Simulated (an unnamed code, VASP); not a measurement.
One calculation of TaAl2, two programs

```
Ta Al
1.0
     2.80756    0.00000    0.00000
     0.00000    2.80756    0.00000
     0.00000    0.00000    5.34903
Ta Al
1 2
Direct
  0.00000 0.00000 0.00000
  0.50000 0.50000 0.72860
  0.50000 0.50000 0.27140
```

Change from the starting cell: species swapped into the FeSi2 type (P4/mmm, No. 123).

Alike in both runs: task relaxation of cell and atoms; functional PBE; k mesh 6 × 6 × 4; occupations gaussian, width 0.1 eV; no spin polarisation.

```csv
,VASP,unnamed code
version,VASP 6.6.1,unnamed code
potentials or method,"VASP PAW PBE potentials, release 64 (Ta_pv, Al), cutoff 600 eV","scalar-relativistic, plane waves, PAW"
valence electrons in the cell,17,19
```

```tsv
	VASP	unnamed code	unnamed code less VASP
gap on the k mesh at the Fermi level, each at its own relaxed structure (eV)	none	none	-
relaxed volume (Å³/atom)	17.97	17.97	0.000
relaxed cell length with the largest relative difference (Å)	6.785	6.785	-0.0002
```

A gap of «none» marks a metal or a gap that the smearing closes. VASP's potentials hold 17 valence electrons a cell and the unnamed code's 19, so a difference there can come from the potentials and not from the codes.

The k mesh is coarse, so the values compare programs but aren't converged. Spin-orbit coupling is off throughout. Noted on VASP's run: the volume moved by over 15 %.

How long it took:

|  | VASP | unnamed code |
| --- | --- | --- |
| wall time | not given | 19 s |
| run on | 1 core | 1 thread |
| processor | Intel Xeon Platinum 8259CL (Skylake/Cascade Lake) | Intel Xeon Platinum 8375C (Ice Lake) |
| launch command | `mpirun -np 1 vasp_std > vasp.out` | `dft run input.yaml --threads 1 --pin off --max-ram 2560MiB --backend cpu --events-out ev --progress --plain --runs-dir out` |

Each time is that of a single run on a host shared with other jobs, which can slow it. The unnamed code's time covers its whole relaxation, of 11 steps. The unnamed code was a development build.
